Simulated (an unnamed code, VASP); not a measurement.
**Two plane-wave programs on Al3Pd**

INCAR

```
PREC     = Accurate       # precision mode
ENCUT    = 500            # plane-wave cutoff, eV
EDIFF    = 1E-6           # SCF threshold, eV
ISMEAR   = 0              # smearing method
SIGMA    = 0.1            # smearing width, eV
LREAL    = False          # projectors in reciprocal space
LASPH    = True           # aspherical terms in the spheres
NELM     = 120            # most SCF steps
ALGO     = Normal         # electronic algorithm
ISIF     = 2              # what is computed and relaxed
LWAVE    = False          # write WAVECAR
LCHARG   = False          # write CHGCAR
GGA      = PE             # functional
NBANDS   = 18             # bands
GGA_COMPAT= False
```

KPOINTS

```
regular mesh
0
Gamma
  1 1 1
```

Contents of POSCAR:

```
Al3Pd
1.0
    4.0261111134     -0.0217623859     -0.0221883929
   -0.0217623859      3.9215980308      0.0236666339
   -0.0221883929      0.0236666339      3.9853406024
Al Pd
3 1
Direct
   -0.0134905822      0.5110067534      0.5066749913
    0.5104671937      0.0047700051      0.4980923938
    0.4691234100      0.5057713553      0.0056699637
    0.0094450547     -0.0011650214      0.0071644243
```

Input for the unnamed code:

```yaml
crystal:
  lattice:
    - [4.0261111134, -0.0217623859, -0.0221883929]
    - [-0.0217623859, 3.9215980308, 0.0236666339]
    - [-0.0221883929, 0.0236666339, 3.9853406024]
  atoms:
    - { symbol: Al, position: [-0.0134905822, 0.5110067534, 0.5066749913] }
    - { symbol: Al, position: [0.5104671937, 0.0047700051, 0.4980923938] }
    - { symbol: Al, position: [0.46912341, 0.5057713553, 0.0056699637] }
    - { symbol: Pd, position: [0.0094450547, -0.0011650214, 0.0071644243] }
basis:
  ecutwfc: 420
kpoints:
  mp_grid: { grid: [1, 1, 1] }
hamiltonian:
  xc: pbe
scf:
  occupations: { method: gaussian, width: 0.1 }
output:
  forces: true
  stress: true
  eigenvalues: true
```

Change from the starting cell: kmesh displaced: [1, 1, 1] Gamma-centred.

Alike in both runs: task single point; functional PBE; k mesh 1 × 1 × 1; occupations gaussian, width 0.1 eV; no spin polarisation.

|  | VASP | unnamed code |
| --- | --- | --- |
| version | VASP 6.6.1 | unnamed code |
| potentials or method | VASP PAW PBE potentials, release 64 (Al, Pd), cutoff 500 eV | scalar-relativistic, plane waves, PAW |
| valence electrons in the cell | 19 | 27 |

The unnamed code gave:

| Item | Value |
| --- | --- |
| pressure (GPa) | -12.0 |
| traceless stress, the component that is largest in VASP (GPa) | 4.36 |
| rms of the force components (eV/Å) | 0.245 |

What did VASP give for the same quantities?

Pressure (GPa): -12.1; traceless stress, the component that is largest in VASP (GPa): 4.57; rms of the force components (eV/Å): 0.244.

Atom by atom the forces differ by 0.001 eV/Å (rms over components). VASP's potentials hold 19 valence electrons a cell and the unnamed code's 27, so a difference there can come from the potentials and not from the codes.

The k mesh is coarse, so the values compare programs but aren't converged.
